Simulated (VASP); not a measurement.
# ZrS2 in VASP: a series of runs

Runs on ZrS2. Level: PBE+D3(BJ). Tasks: single point.

Program: VASP 6.6.1. These are calculated values, not measurements. Logs are shortened: lines on timing, memory, paths and dates and some standing lists are left out, and cuts for length are marked.

### Step 1. The cell of the first run

The cell holds a slab with vacuum, 3 atoms: a = 3.649 Å, b = 3.649 Å, c = 32.000 Å, α = 90.00°, β = 90.00°, γ = 120.00°.

### Step 2. Single point, PBE+D3(BJ)

File INCAR:

```
  PREC = Accurate
  ENCUT = 400
  EDIFF = 1E-6
  ISMEAR = 0
  SIGMA = 0.02
  LREAL = F
  LASPH = T
  NELM = 120
  ALGO = Normal
  ISIF = 2
  LWAVE = F
  LCHARG = F
  LDIPOL = T
  IDIPOL = 3
  DIPOL = 0.5 0.5 0.500
  GGA = PE
  IVDW = 12
  NBANDS = 19
  GGA_COMPAT = F
  NELMDL = -8
```

File KPOINTS:

```
Automatic mesh
0
Gamma
  9 9 1
```

File POSCAR:

```
ZrS2
1.0
    3.6490000000      0.0000000000      0.0000000000
   -1.8245000000      3.1601266984      0.0000000000
    0.0000000000      0.0000000000     32.0000000000
Zr S
1 2
Direct
    0.0000000000      0.0000000000      0.5000000000
    0.3333333333      0.6666666667      0.5485468750
    0.6666666667      0.3333333333      0.4514531250
```

Potentials or basis: VASP PAW PBE potentials, release 64 (Zr_sv, S).

Run with:

```console
$ cat potpaw_PBE.64/Zr_sv/POTCAR potpaw_PBE.64/S/POTCAR > POTCAR
$ mpirun -np 1 vasp_std > vasp.out
```

OUTCAR:

```text
PREC = Accurate
   ENCUT = 400
   EDIFF = 1E-6
   ISMEAR = 0
   LREAL = F
   LASPH = T
   NELM = 120
   ISIF = 2
   GGA = PE
   IVDW = 12
   NELMDL = -8
 IVDW          = 12

 ion  position               nearest neighbor table
   1  0.000  0.000  0.500-   2 2.62   3 2.62   2 2.62   3 2.62   3 2.62   2 2.62
   2  0.333  0.667  0.549-   1 2.62   1 2.62   1 2.62
   3  0.667  0.333  0.451-   1 2.62   1 2.62   1 2.62

  LATTYP: Found a hexagonal cell.
 ALAT       =     3.6490000000
 C/A-ratio  =     8.7695258975

  Lattice vectors:

 A1 = (   3.6490000000,   0.0000000000,   0.0000000000)
 A2 = (  -1.8245000000,   3.1601266984,   0.0000000000)
 A3 = (   0.0000000000,   0.0000000000,  32.0000000000)

Analysis of symmetry for initial positions (statically):
=====================================================================
 Subroutine PRICEL returns:
 Original cell was already a primitive cell.

 Routine SETGRP: Setting up the symmetry group for a
 hexagonal supercell.

 Subroutine GETGRP returns: Found 12 space group operations
 (whereof 12 operations were pure point group operations)
 out of a pool of 24 trial point group operations.

The static configuration has the point symmetry D_3d.

Analysis of symmetry for dynamics (positions and initial velocities):
=====================================================================
 Subroutine PRICEL returns:
 Original cell was already a primitive cell.

 Routine SETGRP: Setting up the symmetry group for a
 hexagonal supercell.

 Subroutine GETGRP returns: Found 12 space group operations
 (whereof 12 operations were pure point group operations)
 out of a pool of 24 trial point group operations.

The dynamic configuration has the point symmetry D_3d.

 Subroutine INISYM returns: Found 12 space group operations
 (whereof 12 operations are pure point group operations),
 and found     1 'primitive' translations

----------------------------------------------------------------------------------------

                                     Primitive cell

  volume of cell :     369.0017

  direct lattice vectors                    reciprocal lattice vectors
     3.649000000  0.000000000  0.000000000     0.274047684  0.158221504  0.000000000
    -1.824500000  3.160126698  0.000000000     0.000000000  0.316443009  0.000000000
     0.000000000  0.000000000 32.000000000     0.000000000  0.000000000  0.031250000

  length of vectors
     3.649000000  3.649000000 32.000000000     0.316443009  0.316443009  0.031250000

  position of ions in fractional coordinates (direct lattice)
     0.000000000  0.000000000  0.500000000
     0.333333333  0.666666667  0.548546875
     0.666666667  0.333333333  0.451453125

  ion indices of the primitive-cell ions
   primitive index   ion index
                 1           1
                 2           2
                 3           3

----------------------------------------------------------------------------------------

 KPOINTS: Automatic mesh

Automatic generation of k-mesh.
 Grid dimensions read from file:
 generate k-points for:    9    9    1

 Generating k-lattice:

  Cartesian coordinates                     Fractional coordinates (reciprocal lattice)
     0.030449743  0.017580167  0.000000000     0.111111111  0.000000000  0.000000000
     0.000000000  0.035160334  0.000000000     0.000000000  0.111111111  0.000000000
     0.000000000  0.000000000  0.031250000     0.000000000  0.000000000  1.000000000

  Length of vectors
     0.035160334  0.035160334  0.031250000

  Shift w.r.t. Gamma in fractional coordinates (k-lattice)
     0.000000000  0.000000000  0.000000000

 Subroutine IBZKPT returns following result:
 ===========================================

 Found     12 irreducible k-points:

 Following reciprocal coordinates:
            Coordinates               Weight
  0.000000  0.000000  0.000000      1.000000
  0.111111 -0.000000  0.000000      6.000000
  0.222222 -0.000000  0.000000      6.000000
  0.333333 -0.000000  0.000000      6.000000
  0.444444 -0.000000  0.000000      6.000000
  0.111111  0.111111  0.000000      6.000000
  0.222222  0.111111  0.000000     12.000000
  0.333333  0.111111  0.000000     12.000000
  0.444444  0.111111  0.000000      6.000000
  0.222222  0.222222  0.000000      6.000000
  0.333333  0.222222  0.000000     12.000000
  0.333333  0.333333  0.000000      2.000000
   k-points           NKPTS =     12   k-points in BZ     NKDIM =     12   number of bands    NBANDS=     19
   number of dos      NEDOS =    301   number of ions     NIONS =      3
   total plane-waves  NPLWV = 120960
   dimension x,y,z NGX =    24 NGY =   24 NGZ =  210
   dimension x,y,z NGXF=    48 NGYF=   48 NGZF=  420
   ions per type =               1   2
   NGX,Y,Z   is equivalent  to a cutoff of  10.93, 10.93, 10.91 a.u.
   NGXF,Y,Z  is equivalent  to a cutoff of  21.87, 21.87, 21.82 a.u.
 SYSTEM =  unknown system
   PREC   = accura    normal or accurate (medium, high low for compatibility)
   ISTART =      0    job   : 0-new  1-cont  2-samecut
   ICHARG =      2    charge: 1-file 2-atom 10-const
   ISPIN  =      1    spin polarized calculation?
   LNONCOLLINEAR =      F non collinear calculations
   LSORBIT =      F    spin-orbit coupling
   LASPH  =      T    aspherical Exc in radial PAW
   ENCUT  =  400.0 eV  29.40 Ry    5.42 a.u.   5.95  5.95 52.18*2*pi/ulx,y,z
   NELM   =    120;   NELMIN=  2; NELMDL= -8     # of ELM steps
   EDIFF  = 0.1E-05   stopping-criterion for ELM
   LREAL  =      F    real-space projection
   EDIFFG = 0.1E-04   stopping-criterion for IOM
   NSW    =      0    number of steps for IOM
   IBRION =     -1    ionic relax: 0-MD 1-quasi-New 2-CG
   NFREE  =      0    steps in history (QN), initial steepest desc. (CG)
   ISIF   =      2    stress and relaxation
   ISYM   =      2    0-nonsym 1-usesym 2-fastsym
   POTIM  = 0.5000    time-step for ionic-motion
   TEBEG  =    0.0;   TEEND  =   0.0 temperature during run
   PSTRESS=    0.0 pullay stress
   NELECT =      24.0000    total number of electrons
   NUPDOWN=      -1.0000    fix difference up-down
   EMIN   =  10.00;   EMAX   =-10.00  energy-range for DOS
   EFERMI =   0.00;   METHOD = LEGACY
   ISMEAR =     0;   SIGMA  =   0.02  broadening in eV -4-tet -1-fermi 0-gaus
   EFERMI_NEDOS =   21; number of points for ismear=-14 and -15
   IALGO  =     38    algorithm
   IMIX   =      4    mixing-type and parameters
     AMIX     =   0.40;   BMIX     =  1.00
     AMIX_MAG =   1.60;   BMIX_MAG =  1.00
  volume/ion in A,a.u.               =     123.00       830.05
  Fermi-wavevector in a.u.,A,eV,Ry     =   0.658369  1.244136  5.897435  0.433449
  Thomas-Fermi vector in A             =   1.730169
   LORBIT       =      0    0 simple, 1 ext, 2 COOP (PROOUT), +10 PAW based schemes
   GGA     = PE    functional components
   LHFCALC =     F    Hartree Fock is set to
   AEXX    =    0.0000 exact exchange contribution
   IVDW    =    12    specifies the selected vdW correction
   LEPSILON=     F    determine dielectric tensor
   LRPA    =     F    only Hartree local field effects (RPA)
 non-spin polarized calculation
 Gauss-broadening in eV      SIGMA  =   0.02
  energy-cutoff  :      400.00
  volume of cell :      369.00
 maximum number of plane-waves:      6768
 NGX is ok and might be reduce to    24
   NGX = 11   NGY = 11   NGZ =105

 dipolmoment           0.000000      0.000000      0.000000 electrons x Angstroem

 number of electron      24.0000004 magnetization

 dipolmoment           0.000000      0.000000     -0.000000 electrons x Angstroem

 Free energy of the ion-electron system (eV)
  ---------------------------------------------------
  ext. energy  EPLUGINS =         0.00000000
  ---------------------------------------------------
  free energy    TOTEN  =       -21.34228250 eV

  energy without entropy =      -21.34228250  energy(sigma->0) =      -21.34228250

 E-fermi :  -4.2052     XC(G=0):  -2.1197

 val. band max:       -4.3017132812   @ k =   0.0000   0.0000   0.0000
 cond. band min:      -3.4652277260   @ k =   0.4444  -0.0000   0.0000
 fundamental gap:      0.8364855551
 Fermi energy:        -4.2051586133

 k-point     1 :       0.0000    0.0000    0.0000
  band No.  band energies     occupation
      1     -53.4163      2.00000
      2     -31.4304      2.00000
      3     -31.2981      2.00000
      4     -31.2981      2.00000
      5     -16.6353      2.00000
      6     -15.6975      2.00000
[... 11 lines left out ...]
     18       1.0336      0.00000
     19       1.6772      0.00000

 k-point     2 :       0.1111   -0.0000    0.0000
  band No.  band energies     occupation
      1     -53.4141      2.00000
      2     -31.4240      2.00000
      3     -31.3281      2.00000
      4     -31.3047      2.00000
      5     -16.5190      2.00000
      6     -15.6982      2.00000
[... 11 lines left out ...]
     18       1.4273      0.00000
     19       1.9010      0.00000

 k-point     3 :       0.2222   -0.0000    0.0000
  band No.  band energies     occupation
      1     -53.4084      2.00000
      2     -31.4099      2.00000
      3     -31.4009      2.00000
      4     -31.3213      2.00000
      5     -16.2171      2.00000
      6     -15.6931      2.00000
[... 11 lines left out ...]
     18       2.1962      0.00000
     19       2.4807      0.00000

 k-point     4 :       0.3333   -0.0000    0.0000
  band No.  band energies     occupation
      1     -53.4020      2.00000
      2     -31.4872      2.00000
      3     -31.3888      2.00000
      4     -31.3401      2.00000
      5     -15.9121      2.00000
      6     -15.6161      2.00000
[... 143 lines left out ...]
     18       3.4195      0.00000
     19       3.5534      0.00000

 k-point    11 :       0.3333    0.2222    0.0000
  band No.  band energies     occupation
      1     -53.3959      2.00000
      2     -31.5088      2.00000
      3     -31.4149      2.00000
      4     -31.3715      2.00000
      5     -15.6551      2.00000
      6     -15.4863      2.00000
[... 11 lines left out ...]
     18       3.4079      0.00000
     19       3.6026      0.00000

 k-point    12 :       0.3333    0.3333    0.0000
  band No.  band energies     occupation
      1     -53.3948      2.00000
      2     -31.4708      2.00000
      3     -31.4708      2.00000
      4     -31.3686      2.00000
      5     -15.5348      2.00000
      6     -15.5348      2.00000
[... 11 lines left out ...]
     18       3.8080      0.00000
     19       4.4678      0.00000

------------------------ aborting loop because EDIFF is reached ----------------------------------------

 vacuum level on the upper side and lower side of the slab       (xc-potential included)        -0.007        -0.007

 Edisp (eV)   -0.72204

 E8    (eV) :    -0.3277

  FORCE on cell =-STRESS in cart. coord.  units (eV):
  Direction    XX          YY          ZZ          XY          YZ          ZX
  --------------------------------------------------------------------------------------
  -------------------------------------------------------------------------------------
  Total      -1.63102    -1.63102    -3.21655     0.00000     0.00000     0.00000
  in kB      -7.08175    -7.08175   -13.96602     0.00000     0.00000     0.00000
  external pressure =       -9.38 kB  Pullay stress =        0.00 kB

 VOLUME and BASIS-vectors are now :
 -----------------------------------------------------------------------------
  energy-cutoff  :      400.00
  volume of cell :      369.00
      direct lattice vectors                 reciprocal lattice vectors
     3.649000000  0.000000000  0.000000000     0.274047684  0.158221504  0.000000000
    -1.824500000  3.160126698  0.000000000     0.000000000  0.316443009  0.000000000
     0.000000000  0.000000000 32.000000000     0.000000000  0.000000000  0.031250000

 POSITION                                       TOTAL-FORCE (eV/Angst)
 -----------------------------------------------------------------------------------
      0.00000      0.00000     16.00000        -0.000000     -0.000000      0.000000
     -0.00000      2.10675     17.55350         0.000000      0.000000     -1.021924
      1.82450      1.05338     14.44650         0.000000     -0.000000      1.021924
 -----------------------------------------------------------------------------------
    total drift:                               -0.000000     -0.000000      0.000000

  FREE ENERGIE OF THE ION-ELECTRON SYSTEM (eV)
  ---------------------------------------------------
  free  energy   TOTEN  =       -22.0643197504 eV

  energy  without entropy=      -22.0643197504  energy(sigma->0) =      -22.06431975

 vacuum level on the upper side and lower side of the slab         2.022         2.022
```

Wall time 2.2 min (1 thread of Intel Xeon Platinum 8488C (Sapphire Rapids), shared host); peak memory 0.36 GiB.

What came out:

| Property | Result |
| --- | --- |
| Free energy | -22.0643 eV |
| Largest force | 1.022 eV/Å |
| Band gap on the k mesh | 0.84 eV (least direct gap 1.62 eV) |
| Dispersion energy per atom | -0.241 eV |

Forces in eV/Å, atoms in the order of the input:
```
Zr   0.000  0.000  0.000
S    0.000  0.000 -1.022
S    0.000  0.000  1.022
```

Levels at points of the mesh, in eV from the valence-band top:
```tsv
k point	band 8	band 9	band 10	band 11	band 12	band 13	band 14	band 15	band 16	band 17
(0.00, 0.00, 0.00)	-2.31	-2.31	-1.04	0.00	0.00	1.62	1.62	2.14	4.70	4.70
```

### Step 3. Single point, PBE+D3(BJ)

File INCAR:

```
SYSTEM = ZrS2
PREC     = Accurate       ! precision mode
ENCUT    = 400            ! plane-wave cutoff, eV
EDIFF    = 1E-6           ! SCF threshold, eV
ISMEAR   = 0              ! smearing method
SIGMA    = 0.02           ! smearing width, eV
LREAL    = .False.        ! projectors in reciprocal space
LASPH    = .True.         ! aspherical terms in the spheres
NELM     = 120            ! most SCF steps
ALGO     = Normal         ! electronic algorithm
ISIF     = 2              ! what is computed and relaxed
LWAVE    = .False.        ! write WAVECAR
LCHARG   = .False.        ! write CHGCAR
LDIPOL   = .True.       
IDIPOL   = 3            
DIPOL    = 0.5 0.5 0.500
GGA      = PE             ! functional
IVDW     = 12             ! dispersion correction
NBANDS   = 19             ! bands
GGA_COMPAT= .False.      
NELMDL   = -8
```

File KPOINTS:

```
regular mesh
0
Gamma
  9 9 1
  0 0 0
```

File POSCAR:

```
ZrS2
1.0
    3.6490000000      0.0000000000      0.0000000000
   -1.8245000000      3.1601266984      0.0000000000
    0.0000000000      0.0000000000     32.0000000000
Zr S
1 2
Direct
    0.0000000000      0.0000000000      0.5000000000
    0.3333333333      0.6666666667      0.5436093750
    0.6666666667      0.3333333333      0.4563906250
```

Potentials or basis: VASP PAW PBE potentials, release 64 (Zr_sv, S).

Run with:

```console
$ cat potpaw_PBE.64/Zr_sv/POTCAR potpaw_PBE.64/S/POTCAR > POTCAR
$ mpirun -np 1 vasp_std > vasp.out
```

Run time: 2.5 min. Hardware: 1 thread of Intel Xeon Platinum 8488C (Sapphire Rapids), shared host; peak memory 0.35 GiB.

Results (log left out):

- Free energy: -22.1152 eV
- Largest force: 0.747 eV/Å
- Band gap on the k mesh: 1.32 eV (least direct gap 1.70 eV)
- Dispersion energy per atom: -0.249 eV

Forces in eV/Å, atoms in the order of the input:
```
Zr   0.000  0.000  0.000
S    0.000  0.000  0.747
S    0.000  0.000 -0.747
```

Levels at points of the mesh, in eV from the valence-band top:
| k point | band 9 | band 10 | band 11 | band 12 | band 13 | band 14 | band 15 | band 16 |
| --- | --- | --- | --- | --- | --- | --- | --- | --- |
| (0.00, 0.00, 0.00) | -2.84 | -0.79 | 0.00 | 0.00 | 1.70 | 1.70 | 2.85 | 5.59 |

### Step 4. Single point, PBE+D3(BJ)

File INCAR:

```
SYSTEM = ZrS2
ALGO = Normal
DIPOL = 0.5 0.5 0.500
EDIFF = 1E-6
ENCUT = 400
GGA = PE
GGA_COMPAT = .False.
IDIPOL = 3
ISIF = 2
ISMEAR = 0
IVDW = 12
LASPH = .True.
LCHARG = .False.
LDIPOL = .True.
LREAL = .False.
LWAVE = .False.
NBANDS = 19
NELM = 120
NELMDL = -8
PREC = Accurate
SIGMA = 0.02
```

File KPOINTS:

```
k-points
0
Gamma
  9 9 1
  0 0 0
```

File POSCAR:

```
ZrS2
1.0
    3.6490000000      0.0000000000      0.0000000000
   -1.8245000000      3.1601266984      0.0000000000
    0.0000000000      0.0000000000     32.0000000000
Zr S
1 2
Direct
    0.0000000000      0.0000000000      0.5000000000
    0.3333333333      0.6666666667      0.5455781250
    0.6666666667      0.3333333333      0.4544218750
```

Run with:

```console
$ cat potpaw_PBE.64/Zr_sv/POTCAR potpaw_PBE.64/S/POTCAR > POTCAR
$ mpirun -np 1 vasp_std > vasp.out
```

It took 2.6 min on 1 thread of Intel Xeon Platinum 8488C (Sapphire Rapids), shared host; peak memory 0.36 GiB.

The run converged. Its results:

```yaml
Free_energy: -22.1624 eV
Largest_force: 0.008 eV/Å
Band_gap_on_the_k_mesh: 1.13 eV (least direct gap 1.69 eV)
Dispersion_energy_per_atom: -0.246 eV
```

Forces on the atoms (eV/Å):
```
Zr   0.000  0.000  0.000
S    0.000  0.000  0.008
S    0.000  0.000 -0.008
```

Levels at points of the mesh, in eV from the valence-band top:
| k point | band 8 | band 9 | band 10 | band 11 | band 12 | band 13 | band 14 | band 15 | band 16 | band 17 |
| --- | --- | --- | --- | --- | --- | --- | --- | --- | --- | --- |
| (0.00, 0.00, 0.00) | -2.61 | -2.61 | -0.88 | 0.00 | 0.00 | 1.69 | 1.69 | 2.57 | 5.23 | 5.23 |

(Continued in part 2 of 2.)
